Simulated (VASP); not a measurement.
A run of VASP 6.6.1:

The input POSCAR:

```
W2SeS3
1.0
    3.2136861433      0.0000000000      0.0000000000
   -1.6068430716      2.7831338399      0.0000000000
    0.0000000000      0.0000000000     24.7400000000
S W Se
3 2 1
Direct
    0.6666666667      0.3333333333      0.3017193744
    0.6666666667      0.3333333333      0.4268939465
    0.0000000000      0.0000000000      0.5691194941
    0.3333333333      0.6666666667      0.3643015946
    0.3333333333      0.6666666667      0.6312591814
    0.0000000000      0.0000000000      0.7002391497
```

The input INCAR.step1:

```
  ALGO = Normal
  DIPOL = 0.5 0.5 0.499
  EDIFF = 1E-5
  ENCUT = 440
  GGA = PE
  GGA_COMPAT = F
  IDIPOL = 3
  ISMEAR = 0
  LASPH = T
  LCHARG = F
  LDIPOL = T
  LREAL = F
  LWAVE = T
  NBANDS = 35
  NELM = 120
  NELMDL = -8
  PREC = Accurate
  SIGMA = 0.04
```

The input INCAR.step2:

```
  ALGO = Normal
  DIPOL = 0.5 0.5 0.499
  EDIFF = 1E-6
  ENCUT = 440
  GGA_COMPAT = F
  IDIPOL = 3
  ISIF = 2
  ISMEAR = 0
  ISTART = 1
  LASPH = T
  LCHARG = F
  LDIPOL = T
  LMIXTAU = T
  LREAL = F
  LWAVE = F
  METAGGA = R2SCAN
  NBANDS = 35
  NELM = 120
  PREC = Accurate
  SIGMA = 0.04
```

File KPOINTS:

```
k-points
0
Gamma
  12 12 1
```

Potentials or basis: VASP PAW PBE potentials, release 64 (S, W_sv, Se).

The run is started by

```bash
$ cat potpaw_PBE.64/S/POTCAR potpaw_PBE.64/W_sv/POTCAR potpaw_PBE.64/Se/POTCAR > POTCAR
$ cp INCAR.step1 INCAR
$ mpirun -np 1 vasp_std > vasp.out
$ cp INCAR.step2 INCAR
$ mpirun -np 1 vasp_std > vasp.out
```

Hardware: 1 thread of Intel Xeon 8481C, with other jobs on the host.

Question: How long does it take, and how much memory?

Answer: Wall time 10 min on 1 thread of Intel Xeon 8481C (shared host), peak memory 0.41 GiB. Counts: k points 19.
